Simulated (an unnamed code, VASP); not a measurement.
# BP: VASP beside the unnamed code

Contents of INCAR:

```
SYSTEM = BP
  PREC = Accurate
  ENCUT = 500
  EDIFF = 1E-6
  ISMEAR = 0
  SIGMA = 0.01
  LREAL = .False.
  LASPH = .True.
  NELM = 120
  ALGO = Normal
  ISIF = 2
  LWAVE = .False.
  LCHARG = .False.
  GGA = PE
  NBANDS = 11
  GGA_COMPAT = .False.
```

KPOINTS

```
regular mesh
0
Gamma
  5 5 5
  0 0 0
```

POSCAR

```
BP
1.0
    0.0000000000      2.2690000000      2.2690000000
    2.2690000000      0.0000000000      2.2690000000
    2.2690000000      2.2690000000      0.0000000000
B P
1 1
Direct
    0.0051741138      0.0123017100     -0.0192840197
    0.2481942092      0.2457066404      0.2567302265
```

Input for the unnamed code:

```yaml
crystal:
  lattice:
    - [0.0, 2.269, 2.269]
    - [2.269, 0.0, 2.269]
    - [2.269, 2.269, 0.0]
  atoms:
    - { symbol: B, position: [0.005174113812734841, 0.012301710042707584, -0.019284019715499687] }
    - { symbol: P, position: [0.24819420922029176, 0.2457066403646364, 0.2567302264916866] }
basis:
  ecutwfc: 476.19925930478996
  xc_grid: 1
kpoints:
  mp_grid:
    grid: [5, 5, 5]
hamiltonian:
  xc: pbe
scf:
  max_iter: 60
  occupations:
    method: fixed
output:
  forces: true
```

Alike in both runs: task single point; functional PBE; k mesh 5 × 5 × 5; no spin polarisation.

```csv
,VASP,unnamed code
version,VASP 6.6.1,unnamed code
potentials or method,"VASP PAW PBE potentials, release 64 (B, P), cutoff 500 eV","plane waves, PAW"
occupations,"gaussian, width 0.01 eV",fixed
valence electrons in the cell,8,8
```

```tsv
	VASP	unnamed code	unnamed code less VASP
rms of the force components (eV/Å)	0.873	0.876	+0.0033
```

Atom by atom the forces differ by 0.003 eV/Å (rms over components).

The k mesh is coarse, so the values compare programs but aren't converged.
